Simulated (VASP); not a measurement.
Write the native input for VASP 6.6.1 that does the following.

* Task: single point
* Functional: LDA
* Potentials or basis: VASP PAW LDA potentials, release 64 (La, Pb_d)
* Cutoff: 520 eV
* k mesh: 3 × 3 × 3
* Occupations: methfessel-paxton, width 0.1 eV
* Spin: no spin polarisation
* Dipole correction: no
* Further INCAR settings: ALGO = Normal; EDIFF = 1e-06; NBANDS = 32

The structure of La3Pb lies in POSCAR:

```
La3Pb
1.0
    5.1174106979      0.0397860900     -0.0184105824
    0.0397860900      5.0565195496      0.1119960403
   -0.0184105824      0.1119960403      5.0738383184
La Pb
3 1
Direct
    0.4762900000      0.5307600000      0.9932300000
    0.5172000000      0.9992900000      0.4976500000
    0.0268500000      0.4918600000      0.5118100000
    0.9739500000      0.0021900000      0.0210400000
```

One way to write it, as run:

INCAR

```
  ALGO = Normal
  EDIFF = 1E-6
  ENCUT = 520
  GGA = CA
  ISIF = 2
  ISMEAR = 1
  LASPH = True
  LCHARG = True
  LELF = True
  LREAL = False
  LVHAR = True
  LWAVE = False
  NBANDS = 32
  NELM = 60
  PREC = Accurate
  SIGMA = 0.1
```

KPOINTS

```
k-points
0
Gamma
  3 3 3
```

Potentials or basis: VASP PAW LDA potentials, release 64 (La, Pb_d).

Launch:

```sh
$ cat potpaw_LDA.64/La/POTCAR potpaw_LDA.64/Pb_d/POTCAR > POTCAR
$ mpirun -np 1 vasp_std > vasp.out
```

Results of the run:

```json
{"Pressure": "-3.0 GPa", "Largest force": "0.527 eV/Å", "Band gap on the k mesh": "zero (an odd number of electrons rules out a gap without spin polarisation)"}
```

Caveat: the k points lie up to 0.41 Å⁻¹ apart, too coarse for converged energies and pressures of a metal; spin-orbit coupling is left out, which moves the levels of the heavy elements.

Wall time 58 s on 1 thread of Intel(R) Xeon(R) Platinum 8375C CPU @ 2.90GHz (Ice Lake), with other jobs on the host, peak memory 0.23 GiB.
